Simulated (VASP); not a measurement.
# ZrO2 in VASP: notebook

ZrO2 is run at these levels: PBEsol; tasks: single point.

All numbers are computed with VASP 6.6.1; they aren't measurements. Logs are shortened: lines on timing, memory, paths and dates and some standing lists are left out, and cuts for length are marked.

**1. The cell of the first run**

The cell holds an amorphous packing of atoms, 15 atoms: a = 7.379 Å, b = 5.329 Å, c = 5.140 Å, α = 89.71°, β = 74.87°, γ = 94.25°.

**2. Single point, PBEsol**

File INCAR:

```
PREC     = Accurate       # precision mode
ENCUT    = 520            # plane-wave cutoff, eV
EDIFF    = 1E-6           # SCF threshold, eV
ISMEAR   = 0              # smearing method
SIGMA    = 0.1            # smearing width, eV
LREAL    = Auto         
LASPH    = True           # aspherical terms in the spheres
NELM     = 100            # most SCF steps
ALGO     = Normal         # electronic algorithm
ISIF     = 2              # what is computed and relaxed
LWAVE    = False          # write WAVECAR
LCHARG   = False          # write CHGCAR
GGA      = PS             # functional
NBANDS   = 73             # bands
ISYM     = 0
```

File KPOINTS:

```
Automatic mesh
0
Gamma
  2 2 2
  0.5 0.5 0.5
```

File POSCAR:

```
ZrO2
1.0
    7.3350223234     -0.2859941546      0.7565612851
   -0.1947041461      5.3249538931      0.0475065989
    0.8267450742      0.0110193626      5.0733456346
Zr O
5 10
Direct
   -0.0224033667      0.4602803348      0.3971602464
    0.1999769310     -0.0188364396      0.4372218007
    0.5827726657      0.5197655275      0.2423973762
    0.3158700197      0.5327058497      0.8479070388
    0.6617943547      0.0162455859      0.6499234588
    0.1641294919      0.7421524574      1.1554918886
    0.5360539173      0.7670142715      0.9610623618
    0.7818722079      0.7177193724      0.3917421924
    0.7472219158      0.2494954001      0.3076888116
    0.4363795446      0.8110246314      0.5171743279
    1.1674587618      0.2595714250      0.1311032025
    0.0865121872      0.6479654492      0.6768025641
    0.5528675139      0.3082876850     -0.1029931703
   -0.0520183443      0.1242951430      0.6330466372
    0.3662584787      0.3048420350      0.5043979980
```

Potentials or basis: VASP PAW PBE potentials, release 64 (Zr_sv, O).

On the command line:

```console
> cat potpaw_PBE.64/Zr_sv/POTCAR potpaw_PBE.64/O/POTCAR > POTCAR
> mpirun -np 1 vasp_std > vasp.out
```

OUTCAR:

```text
PREC = Accurate
   ENCUT = 520
   EDIFF = 1E-6
   ISMEAR = 0
   LREAL = Auto
   LASPH = True
   NELM = 100
   ISIF = 2
   GGA = PS
   ISYM = 0

 ion  position               nearest neighbor table
   1  0.978  0.460  0.397-  12 2.05  11 2.05   8 2.07   6 2.12   9 2.12  14 2.12   2 3.15   2 3.17
                             5 3.21   4 3.24   3 3.25   4 3.83
   2  0.200  0.981  0.437-   6 1.99  14 2.07  15 2.12  12 2.14  10 2.15  11 2.23   1 3.15   1 3.17
                             4 3.48   4 3.80   3 3.81   3 3.82   4 3.83   5 3.83   5 3.85
   3  0.583  0.520  0.242-   9 2.03   8 2.06   7 2.06  15 2.07  13 2.16  10 2.25   4 3.18   4 3.22
                             1 3.25   5 3.49   5 3.57   2 3.81   2 3.82
   4  0.316  0.533  0.848-   6 2.07  11 2.08  15 2.12   7 2.18  10 2.21  12 2.22  13 2.26   3 3.18
                             3 3.22   1 3.24   5 3.44   2 3.48   2 3.80   1 3.83   2 3.83   5 3.85
   5  0.662  0.016  0.650-   7 2.05   9 2.08  13 2.09  14 2.13   8 2.17  10 2.18   1 3.21   4 3.44
                             3 3.49   3 3.57   2 3.83   4 3.85   2 3.85
   6  0.164  0.742  0.155-   2 1.99   4 2.07   1 2.12
   7  0.536  0.767  0.961-   5 2.05   3 2.06   4 2.18
   8  0.782  0.718  0.392-   3 2.06   1 2.07   5 2.17
   9  0.747  0.249  0.308-   3 2.03   5 2.08   1 2.12
  10  0.436  0.811  0.517-   2 2.15   5 2.18   4 2.21   3 2.25
  11  0.167  0.260  0.131-   1 2.05   4 2.08   2 2.23
  12  0.087  0.648  0.677-   1 2.05   2 2.14   4 2.22
  13  0.553  0.308  0.897-   5 2.09   3 2.16   4 2.26
  14  0.948  0.124  0.633-   2 2.07   1 2.12   5 2.13
  15  0.366  0.305  0.504-   3 2.07   4 2.12   2 2.12

IMPORTANT INFORMATION: All symmetrisations will be switched off!
NOSYMM: (Re-)initialisation of all symmetry stuff for point group C_1.

----------------------------------------------------------------------------------------

                                     Primitive cell

  volume of cell :     194.5282

  direct lattice vectors                    reciprocal lattice vectors
     7.335022323 -0.285994155  0.756561285     0.138873488  0.005279838 -0.022642091
    -0.194704146  5.324953893  0.047506599     0.007501658  0.188083898 -0.001630980
     0.826745074  0.011019363  5.073345635    -0.020779716 -0.002548564  0.200500357

  length of vectors
     7.379480342  5.328724101  5.140278667     0.140806202  0.188240505  0.201590389

  position of ions in fractional coordinates (direct lattice)
     0.977596633  0.460280335  0.397160246
     0.199976931  0.981163560  0.437221801
     0.582772666  0.519765527  0.242397376
     0.315870020  0.532705850  0.847907039
[... 99 lines left out ...]
     AMIX     =   0.40;   BMIX     =  1.00
     AMIX_MAG =   1.60;   BMIX_MAG =  1.00
  volume/ion in A,a.u.               =      12.97        87.52
  Fermi-wavevector in a.u.,A,eV,Ry     =   1.393609  2.633540 26.424516  1.942147
  Thomas-Fermi vector in A             =   2.517239
   LORBIT       =      0    0 simple, 1 ext, 2 COOP (PROOUT), +10 PAW based schemes
   GGA     = PS    functional components
   LHFCALC =     F    Hartree Fock is set to
   AEXX    =    0.0000 exact exchange contribution
   IVDW    =     0    specifies the selected vdW correction
   LEPSILON=     F    determine dielectric tensor
   LRPA    =     F    only Hartree local field effects (RPA)
 non-spin polarized calculation
 Gauss-broadening in eV      SIGMA  =   0.10
  energy-cutoff  :      520.00
  volume of cell :      194.53
 maximum number of plane-waves:      5252
 NGX is ok and might be reduce to    54
   NGX = 27   NGY = 19   NGZ = 19

 number of electron     120.0000011 magnetization

 Free energy of the ion-electron system (eV)
  ---------------------------------------------------
  ext. energy  EPLUGINS =         0.00000000
  ---------------------------------------------------
  free energy    TOTEN  =      -147.26496073 eV

  energy without entropy =     -147.26496073  energy(sigma->0) =     -147.26496073

 E-fermi :   5.1260     XC(G=0): -10.8871

 val. band max:        4.5150685834   @ k =   0.2500  -0.2500   0.2500
 cond. band min:       8.1090402951   @ k =   0.2500   0.2500   0.2500
 fundamental gap:      3.5939717116
 Fermi energy:         5.1260119824

 k-point     1 :       0.2500    0.2500    0.2500
  band No.  band energies     occupation
      1     -42.9696      2.00000
      2     -42.9273      2.00000
      3     -42.9097      2.00000
      4     -42.7581      2.00000
      5     -42.4924      2.00000
      6     -21.6788      2.00000
[... 289 lines left out ...]
     71      10.4039      0.00000
     72      10.5780      0.00000
 [bands above 72 left out]

------------------------ aborting loop because EDIFF is reached ----------------------------------------

  FORCE on cell =-STRESS in cart. coord.  units (eV):
  Direction    XX          YY          ZZ          XY          YZ          ZX
  --------------------------------------------------------------------------------------
  -------------------------------------------------------------------------------------
  Total        0.6332689      0.6425065      0.4278109     -0.0104995     -0.0763196      0.0779445
  in kB        5.2157429      5.2918264      3.5235456     -0.0864763     -0.6285853      0.6419686
  external PRESSURE =       4.6770383 kB  Pullay stress =       0.0000000 kB

 VOLUME and BASIS-vectors are now :
 -----------------------------------------------------------------------------
  energy-cutoff  :      520.00
  volume of cell :      194.53
      direct lattice vectors                 reciprocal lattice vectors
     7.335022323 -0.285994155  0.756561285     0.138873488  0.005279838 -0.022642091
    -0.194704146  5.324953893  0.047506599     0.007501658  0.188083898 -0.001630980
     0.826745074  0.011019363  5.073345635    -0.020779716 -0.002548564  0.200500357

 POSITION                                       TOTAL-FORCE (eV/Angst)
 -----------------------------------------------------------------------------------
      7.40942      2.17576      2.77641        -0.014990      0.004553      0.010394
      1.63727      5.17228      2.41608         0.031488      0.022202     -0.005999
      4.37385      2.60373      1.69536        -0.026483      0.015872     -0.028847
      2.91420      2.75564      4.56601        -0.005763     -0.004464      0.004366
      5.38843     -0.09560      3.79875         0.003900     -0.021319      0.010873
      1.18795      3.90670      0.94830         0.009306     -0.002815     -0.027924
      4.57718      3.94160      5.31780        -0.017354      0.010077      0.006851
      5.91918      3.60253      2.61307         0.012284      0.025181      0.007433
      5.68669      1.11824      2.13818         0.013307     -0.015833     -0.016096
      3.47052      4.19957      2.99248        -0.000529      0.008752     -0.006040
      1.28616      1.33576      0.80416         0.012054     -0.023430     -0.006768
      1.06795      3.43310      3.52989         0.004768     -0.006944      0.031823
      4.73687      1.49339      4.98375         0.003220      0.007637     -0.000203
      7.45263      0.39772      3.93478        -0.017211     -0.003277      0.029204
      3.04417      1.52408      2.85056        -0.008000     -0.016191     -0.009067
 -----------------------------------------------------------------------------------
    total drift:                               -0.000048      0.012517      0.004284

  FREE ENERGIE OF THE ION-ELECTRON SYSTEM (eV)
  ---------------------------------------------------
  free  energy   TOTEN  =      -147.2649607286 eV

  energy  without entropy=     -147.2649607286  energy(sigma->0) =     -147.26496073
```

OSZICAR:

```text
N       E                     dE             d eps       ncg     rms          rms(c)
DAV:   1     0.119973196351E+04    0.11997E+04   -0.67371E+04   592   0.166E+03
DAV:   2    -0.661129054882E+02   -0.12658E+04   -0.12332E+04   708   0.465E+02
DAV:   3    -0.165977793637E+03   -0.99865E+02   -0.99374E+02   720   0.126E+02
DAV:   4    -0.174759686947E+03   -0.87819E+01   -0.87711E+01  1008   0.289E+01
DAV:   5    -0.175162067910E+03   -0.40238E+00   -0.40234E+00   768   0.509E+00    0.616E+01
DAV:   6    -0.147483422906E+03    0.27679E+02   -0.15448E+02   766   0.501E+01    0.269E+01
DAV:   7    -0.147340980411E+03    0.14244E+00   -0.12197E+01   824   0.132E+01    0.151E+01
DAV:   8    -0.147265168665E+03    0.75812E-01   -0.11956E+00   792   0.476E+00    0.155E+00
DAV:   9    -0.147262520536E+03    0.26481E-02   -0.18574E-01   800   0.175E+00    0.111E+00
DAV:  10    -0.147264374743E+03   -0.18542E-02   -0.39109E-02   744   0.966E-01    0.456E-01
DAV:  11    -0.147264742138E+03   -0.36739E-03   -0.46867E-03   720   0.343E-01    0.102E-01
DAV:  12    -0.147264871923E+03   -0.12979E-03   -0.60390E-04   728   0.115E-01    0.367E-02
DAV:  13    -0.147264947369E+03   -0.75446E-04   -0.17790E-04   768   0.582E-02    0.326E-02
DAV:  14    -0.147264957511E+03   -0.10142E-04   -0.37160E-05   808   0.296E-02    0.159E-02
DAV:  15    -0.147264960272E+03   -0.27607E-05   -0.19367E-05   624   0.175E-02    0.530E-03
DAV:  16    -0.147264960729E+03   -0.45651E-06   -0.27014E-06   568   0.844E-03
   1 F= -.14726496E+03 E0= -.14726496E+03  d E =-.896178E-18
```

It took 89 s on 1 thread of Intel Xeon Platinum 8559C (Emerald Rapids), shared host; peak memory 0.3 GiB.

Results:

```
Free energy            : -147.2650 eV
Pressure               : 0.5 GPa
Largest force          : 0.042 eV/Å
Band gap on the k mesh : 3.59 eV, indirect (least direct gap 3.62 eV)
```

Forces in eV/Å, atoms in the order of the input:
```
Zr  -0.015  0.005  0.010
Zr   0.031  0.022 -0.006
Zr  -0.026  0.016 -0.029
Zr  -0.006 -0.004  0.004
Zr   0.004 -0.021  0.011
O    0.009 -0.003 -0.028
O   -0.017  0.010  0.007
O    0.012  0.025  0.007
O    0.013 -0.016 -0.016
O   -0.001  0.009 -0.006
O    0.012 -0.023 -0.007
O    0.005 -0.007  0.032
O    0.003  0.008  0.000
O   -0.017 -0.003  0.029
O   -0.008 -0.016 -0.009
```

Caveat: the k points lie up to 0.63 Å⁻¹ apart; the PAW data sets were made with another functional, which shifts forces and pressure a little.

(Continued in part 2 of 2.)
